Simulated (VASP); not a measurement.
ZnO, 2 atoms in the cell. Symmetry: Fm-3m, No. 225, cubic system. Conventional cell: a = 4.356 Å, b = 4.356 Å, c = 4.356 Å, α = 90.00°, β = 90.00°, γ = 90.00°. Zn (site symmetry m-3m) has 6 O at 2.18 Å within 2.9 Å. Within 2.9 Å of O (site symmetry m-3m) lie 6 Zn at 2.18 Å.  This cell differs from its parent crystal: strained.

```yaml
Program: VASP 6.6.1
Task: single point
Functional: PBEsol
Potentials_or_basis: VASP PAW PBE potentials, release 64 (Zn, O)
Cutoff: 600 eV
k_mesh: 14 × 14 × 14
Occupations: gaussian, width 0.05 eV
Spin: no spin polarisation
Dipole_correction: no
Further_INCAR_settings: ALGO = Normal; EDIFF = 1e-06; NBANDS = 16
```

Potentials or basis: VASP PAW PBE potentials, release 64 (Zn, O).

The run is started by

```bash
$ cat potpaw_PBE.64/Zn/POTCAR potpaw_PBE.64/O/POTCAR > POTCAR
$ mpirun -np 1 vasp_std > vasp.out
```

Hardware: 1 thread of Intel(R) Xeon(R) Platinum 8488C (Sapphire Rapids) (shared host).

How long does it take, and how much memory?

It took 48 s on 1 thread of Intel(R) Xeon(R) Platinum 8488C (Sapphire Rapids), with other jobs on the host, peak memory 0.18 GiB. Counts: scf iterations 12, k points 104.
